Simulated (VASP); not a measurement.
SnTe3, 4 atoms in the cell. It takes space group Fm-3m (No. 225, cubic). The conventional cell has a = 7.722 Å, b = 7.722 Å, c = 7.722 Å, α = 90.00°, β = 90.00°, γ = 90.00°. Te (site symmetry m-3m) has 8 Te at 3.34 Å and 6 Sn at 3.86 Å within 4.4 Å. Within 4.4 Å of Te (site symmetry -43m) lie 10 Te at 3.34 to 3.86 Å and 4 Sn at 3.34 Å. Sn (site symmetry m-3m) has 14 Te at 3.34 to 3.86 Å within 4.4 Å. 

```yaml
Program: VASP 6.6.1
Task: single point
Functional: PBE
Potentials_or_basis: VASP PAW PBE potentials, release 64 (Te, Sn_d)
Cutoff: 500 eV
k_mesh: 6 × 6 × 6
Occupations: gaussian, width 0.1 eV
Spin: no spin polarisation
Dipole_correction: no
Further_INCAR_settings: ALGO = Normal; EDIFF = 1e-06; NBANDS = 24
```

Potentials or basis: VASP PAW PBE potentials, release 64 (Te, Sn_d).

Launch:

```console
$ cat potpaw_PBE.64/Te/POTCAR potpaw_PBE.64/Sn_d/POTCAR > POTCAR
$ mpirun -np 1 vasp_std > vasp.out
```

Hardware: 1 thread of Intel(R) Xeon(R) Processor (Emerald Rapids), with other jobs on the host.

Problem. How long does it take, and how much memory?

Solution. Wall time 36 s on 1 thread of Intel(R) Xeon(R) Processor (Emerald Rapids), on a shared host, peak memory 0.25 GiB. Counts: scf iterations 12, k points 16.
